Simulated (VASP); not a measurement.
# As12S17 (a cell with a defect) in VASP: notebook, part 2 of 2

VASP 6.6.1. The steps go on from the part before.

## (3) Single point, PBE

INCAR reads:

```
SYSTEM = As12S17
PREC = Accurate ; ENCUT = 400
EDIFF = 1E-6 ; ISMEAR = -1
SIGMA = 0.1 ; LREAL = .False.
LASPH = .True. ; NELM = 120
ALGO = Normal ; ISIF = 2
LWAVE = .False. ; LCHARG = .False.
GGA = PE ; NBANDS = 101
GGA_COMPAT = .False.
```

KPOINTS reads:

```
Automatic mesh
0
Gamma
  1 1 1
  0 0 0
```

POSCAR reads:

```
As12S17
1.0
    9.1358830000      0.0000000000      0.0000000000
    0.0000000000      9.5013180000      0.0000000000
    0.0000000000      0.0000000000      8.8618060000
As S
12 17
Direct
    0.8212940000      0.7562480000      0.7021990000
    0.4623060000      0.5488610000      0.8565790000
    0.8466440000      0.3820750000      0.5870760000
    0.3488300000      0.7929700000      0.5266490000
    0.1643740000      0.2576500000      0.2196370000
    0.5030850000      0.5075210000      0.2910450000
    0.5631790000      0.9675450000      0.0057150000
    0.6426310000      0.0506130000      0.6049960000
    0.0542790000      0.6049640000      0.3882580000
    0.2166600000      0.3477330000      0.6260770000
    0.9549550000      0.8506000000      0.0811800000
    0.7787860000      0.2468340000      0.1152970000
    0.2295700000      0.0705500000      0.0719400000
    0.9096570000      0.7865760000      0.4632160000
    0.2767250000      0.6537610000      0.7252890000
    0.9440060000      0.1688380000      0.2889590000
    0.6173780000      0.2857850000      0.5672100000
    0.5553150000      0.6890970000      0.4501200000
    0.0118590000      0.8514270000      0.8333960000
    0.3645290000      0.3278960000      0.8385780000
    0.2995870000      0.2081450000      0.4314450000
    0.3941790000      0.6159180000      0.0898100000
    0.5834890000      0.1246450000      0.1996210000
    0.8341360000      0.5302180000      0.7839710000
    0.0127240000      0.2316370000      0.6909580000
    0.0501410000      0.6342280000      0.1334220000
    0.7319210000      0.0691800000      0.8404490000
    0.4100770000      0.9836370000      0.6689390000
    0.7363970000      0.4675470000      0.2058270000
```

Potentials or basis: VASP PAW PBE potentials, release 64 (As, S).

On the command line:

```bash
> cat potpaw_PBE.64/As/POTCAR potpaw_PBE.64/S/POTCAR > POTCAR
> mpirun -np 1 vasp_gam > vasp.out
```

OUTCAR:

```text
SYSTEM = As12S17
   PREC = Accurate
   ENCUT = 400
   EDIFF = 1E-6
   ISMEAR = -1
   LREAL = .False.
   LASPH = .True.
   NELM = 120
   ISIF = 2
   GGA = PE

 ion  position               nearest neighbor table
   1  0.821  0.756  0.702-  24 2.27  19 2.28  14 2.28
   2  0.462  0.549  0.857-  22 2.25  15 2.29  20 2.29
   3  0.847  0.382  0.587-  24 2.24  25 2.28  17 2.29
   4  0.349  0.793  0.527-  18 2.23  28 2.28  15 2.30
   5  0.164  0.258  0.220-  16 2.27  13 2.29  21 2.30
   6  0.503  0.508  0.291-  18 2.28  22 2.29  29 2.29
   7  0.563  0.968  0.006-  23 2.28  27 2.34
   8  0.643  0.051  0.605-  27 2.25  17 2.27  28 2.29
   9  0.054  0.605  0.388-  14 2.27  26 2.28
  10  0.217  0.348  0.626-  25 2.24  21 2.30  20 2.33
  11  0.955  0.851  0.081-  19 2.26  26 2.28
  12  0.779  0.247  0.115-  23 2.26  29 2.28  16 2.28
  13  0.230  0.071  0.072-   5 2.29
  14  0.910  0.787  0.463-   9 2.27   1 2.28
  15  0.277  0.654  0.725-   2 2.29   4 2.30
  16  0.944  0.169  0.289-   5 2.27  12 2.28
  17  0.617  0.286  0.567-   8 2.27   3 2.29
  18  0.555  0.689  0.450-   4 2.23   6 2.28
  19  0.012  0.851  0.833-  11 2.26   1 2.28
[... 8 lines left out ...]
  28  0.410  0.984  0.669-   4 2.28   8 2.29
  29  0.736  0.468  0.206-  12 2.28   6 2.29

  LATTYP: Found a simple orthorhombic cell.
 ALAT       =     8.8618060000
 B/A-ratio  =     1.0309278944
 C/A-ratio  =     1.0721649740

  Lattice vectors:

 A1 = (   0.0000000000,   0.0000000000,   8.8618060000)
 A2 = (   9.1358830000,   0.0000000000,   0.0000000000)
 A3 = (   0.0000000000,   9.5013180000,   0.0000000000)

Analysis of symmetry for initial positions (statically):
=====================================================================
 Subroutine PRICEL returns:
 Original cell was already a primitive cell.

 Routine SETGRP: Setting up the symmetry group for a
 simple orthorhombic supercell.

 Subroutine GETGRP returns: Found  1 space group operations
 (whereof  1 operations were pure point group operations)
 out of a pool of  8 trial point group operations.

The static configuration has the point symmetry C_1 .

Analysis of symmetry for dynamics (positions and initial velocities):
=====================================================================
 Subroutine PRICEL returns:
 Original cell was already a primitive cell.

 Routine SETGRP: Setting up the symmetry group for a
 simple orthorhombic supercell.

 Subroutine GETGRP returns: Found  1 space group operations
 (whereof  1 operations were pure point group operations)
 out of a pool of  8 trial point group operations.

The dynamic configuration has the point symmetry C_1 .

 Subroutine INISYM returns: Found  1 space group operations
 (whereof  1 operations are pure point group operations),
 and found     1 'primitive' translations

----------------------------------------------------------------------------------------

[... 88 lines left out ...]
     0.000000000  0.000000000  0.112843815     0.000000000  0.000000000  1.000000000

  Length of vectors
     0.109458495  0.105248556  0.112843815

  Shift w.r.t. Gamma in fractional coordinates (k-lattice)
     0.000000000  0.000000000  0.000000000

 Subroutine IBZKPT returns following result:
 ===========================================

 Found      1 irreducible k-points:

 Following reciprocal coordinates:
            Coordinates               Weight
  0.000000  0.000000  0.000000      1.000000
   k-points           NKPTS =      1   k-points in BZ     NKDIM =      1   number of bands    NBANDS=    101
   number of dos      NEDOS =    301   number of ions     NIONS =     29
   total plane-waves  NPLWV = 230400
   dimension x,y,z NGX =    60 NGY =   64 NGZ =   60
   dimension x,y,z NGXF=   120 NGYF=  128 NGZF=  120
   ions per type =              12  17
   NGX,Y,Z   is equivalent  to a cutoff of  10.92, 11.20, 11.26 a.u.
   NGXF,Y,Z  is equivalent  to a cutoff of  21.84, 22.40, 22.51 a.u.
 SYSTEM =  As12S17
   PREC   = accura    normal or accurate (medium, high low for compatibility)
   ISTART =      0    job   : 0-new  1-cont  2-samecut
   ICHARG =      2    charge: 1-file 2-atom 10-const
   ISPIN  =      1    spin polarized calculation?
   LNONCOLLINEAR =      F non collinear calculations
   LSORBIT =      F    spin-orbit coupling
   LASPH  =      T    aspherical Exc in radial PAW
   ENCUT  =  400.0 eV  29.40 Ry    5.42 a.u.  14.90 15.49 14.45*2*pi/ulx,y,z
   NELM   =    120;   NELMIN=  2; NELMDL= -5     # of ELM steps
   EDIFF  = 0.1E-05   stopping-criterion for ELM
   LREAL  =      F    real-space projection
   EDIFFG = 0.1E-04   stopping-criterion for IOM
   NSW    =      0    number of steps for IOM
   IBRION =     -1    ionic relax: 0-MD 1-quasi-New 2-CG
   NFREE  =      0    steps in history (QN), initial steepest desc. (CG)
   ISIF   =      2    stress and relaxation
   ISYM   =      2    0-nonsym 1-usesym 2-fastsym
   POTIM  = 0.5000    time-step for ionic-motion
   TEBEG  =    0.0;   TEEND  =   0.0 temperature during run
   PSTRESS=    0.0 pullay stress
   NELECT =     162.0000    total number of electrons
   NUPDOWN=      -1.0000    fix difference up-down
   EMIN   =  10.00;   EMAX   =-10.00  energy-range for DOS
   EFERMI =   0.00;   METHOD = LEGACY
   ISMEAR =    -1;   SIGMA  =   0.10  broadening in eV -4-tet -1-fermi 0-gaus
   EFERMI_NEDOS =   21; number of points for ismear=-14 and -15
   IALGO  =     38    algorithm
   IMIX   =      4    mixing-type and parameters
     AMIX     =   0.40;   BMIX     =  1.00
     AMIX_MAG =   1.60;   BMIX_MAG =  1.00
  volume/ion in A,a.u.               =      26.53       179.00
  Fermi-wavevector in a.u.,A,eV,Ry     =   0.974004  1.840602 12.907640  0.948685
  Thomas-Fermi vector in A             =   2.104429
   LORBIT       =      0    0 simple, 1 ext, 2 COOP (PROOUT), +10 PAW based schemes
   GGA     = PE    functional components
   LHFCALC =     F    Hartree Fock is set to
   AEXX    =    0.0000 exact exchange contribution
   IVDW    =     0    specifies the selected vdW correction
   LEPSILON=     F    determine dielectric tensor
   LRPA    =     F    only Hartree local field effects (RPA)
 non-spin polarized calculation
  energy-cutoff  :      400.00
  volume of cell :      769.23
 maximum number of plane-waves:      6990
 NGX is ok and might be reduce to    60
   NGX = 29   NGY = 31   NGZ = 29

 number of electron     161.9999991 magnetization

 Free energy of the ion-electron system (eV)
  ---------------------------------------------------
  ext. energy  EPLUGINS =         0.00000000
  ---------------------------------------------------
  free energy    TOTEN  =      -124.38418500 eV

  energy without entropy =     -124.21106115  energy(sigma->0) =     -124.29762307

 E-fermi :   2.8152     XC(G=0):  -8.3992

 val. band max:        2.6362324729   @ k =   0.0000   0.0000   0.0000
 cond. band min:       2.9923845670   @ k =   0.0000   0.0000   0.0000
 fundamental gap:      0.3561520941
 Fermi energy:         2.8151655048

 k-point     1 :       0.0000    0.0000    0.0000
  band No.  band energies     occupation
      1     -12.9038      2.00000
      2     -12.3986      2.00000
      3     -12.3204      2.00000
      4     -12.2220      2.00000
      5     -12.1007      2.00000
      6     -11.6991      2.00000
[... 85 lines left out ...]
     92       4.8645      0.00000
     93       4.9548      0.00000
 [bands above 93 left out]

------------------------ aborting loop because EDIFF is reached ----------------------------------------

  FORCE on cell =-STRESS in cart. coord.  units (eV):
  Direction    XX          YY          ZZ          XY          YZ          ZX
  --------------------------------------------------------------------------------------
  -------------------------------------------------------------------------------------
  Total        9.1347465     10.4113127      1.7441184     -0.4147999     -0.4110004     -1.0624477
  in kB       19.0261301     21.6850013      3.6327033     -0.8639580     -0.8560443     -2.2128985
  external PRESSURE =      14.7812782 kB  Pullay stress =       0.0000000 kB

 VOLUME and BASIS-vectors are now :
 -----------------------------------------------------------------------------
  energy-cutoff  :      400.00
  volume of cell :      769.23
      direct lattice vectors                 reciprocal lattice vectors
     9.135883000  0.000000000  0.000000000     0.109458495  0.000000000  0.000000000
     0.000000000  9.501318000  0.000000000     0.000000000  0.105248556  0.000000000
     0.000000000  0.000000000  8.861806000     0.000000000  0.000000000  0.112843815

 POSITION                                       TOTAL-FORCE (eV/Angst)
 -----------------------------------------------------------------------------------
      7.50325      7.18535      6.22275        -0.395435      0.089102      0.195897
      4.22357      5.21490      7.59084         1.004891      0.002051     -1.032616
      7.73484      3.63022      5.20255         0.681637      0.581153     -1.349793
      3.18687      7.53426      4.66706        -1.197104     -0.537684     -0.187062
      1.50170      2.44801      1.94638         0.360795     -0.049286     -1.127911
      4.59613      4.82212      2.57918        -0.655577     -1.145559     -0.379761
[... 21 lines left out ...]
      3.74642      9.34585      5.92801         0.500705      0.005125      0.720049
      6.72764      4.44231      1.82400         0.103417      0.575059      0.200257
 -----------------------------------------------------------------------------------
    total drift:                               -0.000495     -0.001352     -0.001336

  FREE ENERGIE OF THE ION-ELECTRON SYSTEM (eV)
  ---------------------------------------------------
  free  energy   TOTEN  =      -124.3841850023 eV

  energy  without entropy=     -124.2110611465  energy(sigma->0) =     -124.29762307
```

Wall time 2 min (1 thread of Intel Xeon Platinum 8375C at 2.90GHz (Ice Lake), shared host); peak memory 0.49 GiB.

Results:

| Quantity | Value |
| --- | --- |
| Free energy | -124.3842 eV |
| Pressure | 1.5 GPa |
| Largest force | 1.620 eV/Å |
| Band gap on the k mesh | 0.36 eV |

Forces on the atoms (eV/Å):
```
As  -0.395  0.089  0.196
As   1.005  0.002 -1.033
As   0.682  0.581 -1.350
As  -1.197 -0.538 -0.187
As   0.361 -0.049 -1.128
As  -0.656 -1.146 -0.380
As  -0.067  0.425 -0.590
As  -0.029 -0.470 -0.720
As   0.039  0.153 -0.496
As  -0.076  1.348 -0.653
As   0.057  0.083  0.107
As   0.300  0.296 -0.246
S   -0.121 -0.375  0.178
S    0.425 -0.025 -0.426
S   -0.505  0.279  0.068
S   -0.473 -0.376  0.900
S    0.118  0.310  0.207
S    1.491  0.561  0.154
S    0.254 -0.031  0.305
S   -0.624 -0.636  0.363
S    0.193 -0.834  0.199
S   -0.425  0.805  0.350
S    0.139 -0.115  0.134
S    0.088  0.071  0.788
S   -0.457 -1.251  0.797
S   -0.252  0.293  0.615
S   -0.480 -0.032  0.927
S    0.501  0.005  0.720
S    0.103  0.575  0.200
```

Levels at points of the mesh, in eV from the valence-band top:
```
           k point  band 78  band 79  band 80  band 81  band 82  band 83  band 84  band 85
(0.00, 0.00, 0.00)    -0.68    -0.58    -0.41     0.00     0.36     0.86     0.96     1.26
```

Caveat: the k points lie up to 0.71 Å⁻¹ apart.
